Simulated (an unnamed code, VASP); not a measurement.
## One calculation of Si2W, two programs

```xyz
3
Lattice="-1.6147 1.6147 3.9333 1.6147 -1.6147 3.9333 1.6147 1.6147 -3.9333" Properties=species:S:1:pos:R:3 pbc="T T T"
Si    0.0000    0.0000    2.6319
Si    0.0000    0.0000    5.2347
W     0.0000    0.0000    0.0000
```

Alike in both runs: functional PBE; k mesh 20 × 20 × 20; occupations gaussian, width 0.1 eV; no spin polarisation.

The unnamed code relaxed the structure, and its values are those at the end. VASP's run is a single point on that final structure, the one shown.

|  | VASP | unnamed code |
| --- | --- | --- |
| version | VASP 6.6.1 | unnamed code |
| potentials or method | VASP PAW PBE potentials, release 64 (Si, W_sv) | scalar-relativistic, plane waves, PAW |
| plane-wave cutoff (eV) | 520 | 420 |
| valence electrons in the cell | 22 | 22 |

```tsv
	VASP	unnamed code	unnamed code less VASP
gap on the k mesh at the Fermi level (eV)	none	none	-
pressure (GPa)	0.0	0.0	-0.05
```

A gap of «none» marks a metal or a gap that the smearing closes.

Spin-orbit coupling is off throughout.

Run times:

|  | unnamed code | VASP |
| --- | --- | --- |
| wall time | 170 s | not given |
| run on | 1 thread | 1 core |
| processor | Arm Neoverse N1 | AMD EPYC 7R13 (Zen 3) |
| launch command | `dft run input.yaml --threads 1 --pin off --max-ram 2560MiB --backend cpu --events-out ev --progress --plain --runs-dir out` | `mpirun -np 1 vasp_std > vasp.out` |

Each time is that of a single run on a host shared with other jobs, which can slow it. The unnamed code's time covers its whole relaxation, of 4 steps. The unnamed code was a development build. These times show the scale of the cost.
